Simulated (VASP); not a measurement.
A run of VASP 6.6.1:

Contents of INCAR:

```
SYSTEM = Ru36C
PREC = Accurate ; ENCUT = 520
EDIFF = 1E-6 ; ISMEAR = 1
SIGMA = 0.1 ; LREAL = Auto
LASPH = .TRUE. ; NELM = 100
ALGO = Normal ; ISIF = 2
LWAVE = .FALSE. ; LCHARG = .FALSE.
GGA = PE ; NBANDS = 278
LUSENCCL = .FALSE.
```

File KPOINTS:

```
regular mesh
0
G
  2 2 2
  0 0 0
```

The input POSCAR:

```
Ru36C
1.0
    8.1680144700      0.0000000900      0.0000000000
   -4.0840073100      7.0737079900      0.0000000000
    0.0000000000      0.0000000000      8.5740128100
Ru C
36 1
Direct
    0.1096210650      0.2221926594      0.1263062027
    0.2064358970      0.0805841833      0.3824318989
    0.1093293707      0.2220189174      0.6272245119
    0.2215630158      0.1109733369      0.8760570070
    0.1094504164      0.5575184890      0.1210626836
    0.2064166999      0.4605264998      0.3824768020
    0.1090549914      0.5578907124      0.6323134943
    0.2216841253      0.4453599137      0.8759644016
    0.1094436809      0.8866711771      0.1210188302
    0.2239933356      0.7793954723      0.3737906708
    0.1091063264      0.8860040588      0.6322130746
    0.2253715213      0.7800580668      0.8772222723
    0.4447218581      0.2222404377      0.1263097017
    0.5579903591      0.1090395519      0.3778570282
    0.4448784769      0.2220353119      0.6272229957
    0.5540392396      0.1128980658      0.8745694888
    0.4448266215      0.5574366323      0.1264044064
    0.5863525284      0.4604942630      0.3824682879
    0.4449200496      0.5576168772      0.6272203132
    0.5559105595      0.4453925656      0.8759943758
    0.4475758574      0.8910968574      0.1254756698
    0.5578575393      0.7835481699      0.3779128947
    0.4458874049      0.8903597616      0.6285745216
    0.5540462516      0.7758864174      0.8744999764
    0.7758485198      0.2194393566      0.1253923949
    0.8833273507      0.1091040119      0.3778691579
    0.7766455026      0.2211185325      0.6286682933
    0.8910438744      0.1128921240      0.8745539768
    0.7802718667      0.5575063228      0.1210477548
    0.8875114194      0.4428295492      0.3737199921
    0.7809965598      0.5578614406      0.6322883019
    0.8869018472      0.4415712275      0.8771996458
    0.7757353922      0.8911477459      0.1254952639
    0.8876085373      0.7793792065      0.3738181959
    0.7766427303      0.8903703601      0.6285453637
    0.8869073515      0.7800576343      0.8772250715
    0.3331092390      0.3338243497      0.3097809694
```

Potentials or basis: VASP PAW PBE potentials, release 64 (Ru_pv, C).

The run is started by

```console
$ cat potpaw_PBE.64/Ru_pv/POTCAR potpaw_PBE.64/C/POTCAR > POTCAR
$ mpirun -np 1 vasp_std > vasp.out
```

Hardware: 1 × NVIDIA H100 80GB with 1 thread of AMD EPYC 7R13 Processor (Zen 3) (shared host).

Q: Estimate the wall time of this run.

A: It took 10 min on 1 × NVIDIA H100 80GB with 1 thread of AMD EPYC 7R13 Processor (Zen 3), with other jobs on the host, peak memory 1.9 GiB. Counts: scf iterations 23, k points 8.
